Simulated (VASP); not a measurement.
GeSe2: single point with PBE+D3(BJ)

GeSe2, a slab with vacuum:

```
Ge Se
1.0
     3.30200    0.00000    0.00000
    -1.65100    2.85962    0.00000
     0.00000    0.00000   32.00000
Ge Se
1 2
Direct
  0.00000 0.00000 0.50000
  0.33333 0.66667 0.54250
  0.66667 0.33333 0.45750
```

| Property | Result |
| --- | --- |
| Program | VASP 6.6.1 |
| Task | single point |
| Functional | PBE |
| Dispersion | D3(BJ) |
| Potentials or basis | VASP PAW PBE potentials, release 64 (Ge_d, Se) |
| Cutoff | 410 eV |
| k mesh | 15 × 15 × 1 |
| Occupations | gaussian, width 0.1 eV |
| Spin | no spin polarisation |
| Dipole correction | yes |
| Further INCAR settings | ALGO = Normal; EDIFF = 1e-06; NBANDS = 20; NELMDL = -8 |

- Largest force: 4.098 eV/Å
- Band gap on the k mesh: zero (bands 13 and 14 overlap by 0.05 eV)
- Dispersion energy per atom: -0.311 eV

Forces in eV/Å, atoms in the order of the input:
```
Ge   0.000  0.000  0.000
Se   0.000  0.000  4.098
Se   0.000  0.000 -4.098
```

Levels at points of the mesh, in eV from the Fermi level:
```csv
k point,band 11,band 12,band 13,band 14,band 15,band 16
"(0.00, 0.00, 0.00)",-0.93,-0.31,-0.31,2.72,3.75,4.55
```

Run time: 3.6 min on 1 thread of Intel Xeon 8481C (shared host), peak memory 0.39 GiB.
